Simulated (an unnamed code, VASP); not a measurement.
**GaN: VASP beside the unnamed code**

```
Ga N
1.0
     4.43986    0.01912   -0.20475
    -0.01912   -4.50804   -0.11238
     0.20475   -0.11238   -4.50100
Ga N
4 4
Direct
  0.99753 0.56204 0.44521
  0.54630 0.97429 0.56497
  0.41189 0.53774 0.03834
  0.00099 0.99998 0.03954
  0.75421 0.80592 0.62656
  0.34811 0.14601 0.71085
  0.17092 0.75639 0.36309
  0.77005 0.21762 0.21143
```

Change from the starting cell: all atoms moved at random (sigma 0.3 Å a component), cell strained at random (sigma 0.03).

Alike in both runs: task single point; functional r2SCAN; k mesh 6 × 6 × 6; occupations gaussian, width 0.05 eV; no spin polarisation.

|  | VASP | unnamed code |
| --- | --- | --- |
| version | VASP 6.6.1 | unnamed code |
| potentials or method | VASP PAW PBE potentials, release 64 (Ga_d, N), cutoff 520 eV | scalar-relativistic, plane waves, PAW |
| valence electrons in the cell | 72 | 72 |

|  | VASP | unnamed code | unnamed code less VASP |
| --- | --- | --- | --- |
| gap on the k mesh at the Fermi level (eV) | 0.21 | 0.20 | -0.011 |
| least direct gap on the mesh (eV) | 0.44 | 0.45 | +0.008 |
| pressure (GPa) | 158.5 | 150.1 | -8.36 |
| traceless stress, the component that is largest in VASP (GPa) | -103.76 | -97.20 | +6.564 |
| rms of the force components (eV/Å) | 31.522 | 29.060 | -2.4614 |

VASP's potentials were made for PBE, not for r2SCAN. Atom by atom the forces differ by 2.721 eV/Å (rms over components). Both programs put the cell under a high pressure, so it lies far from rest at this level. With one functional, cell and mesh, what is left measures potentials, basis and numerics.

Noted on VASP's run: the cell as given lies far from equilibrium.

Cost of the runs:

- unnamed code: 34 s of wall time on 2 threads of an Intel Xeon Platinum 8488C (Sapphire Rapids), started by `dft run input.yaml --threads 2 --pin off --max-ram 5120MiB --backend cpu --events-out ev --progress --plain --runs-dir out`.

Each time is that of a single run on a shared host, so it is rough. A run may also have computed things that aren't shown. The unnamed code was a development build. These times show the scale of the cost.
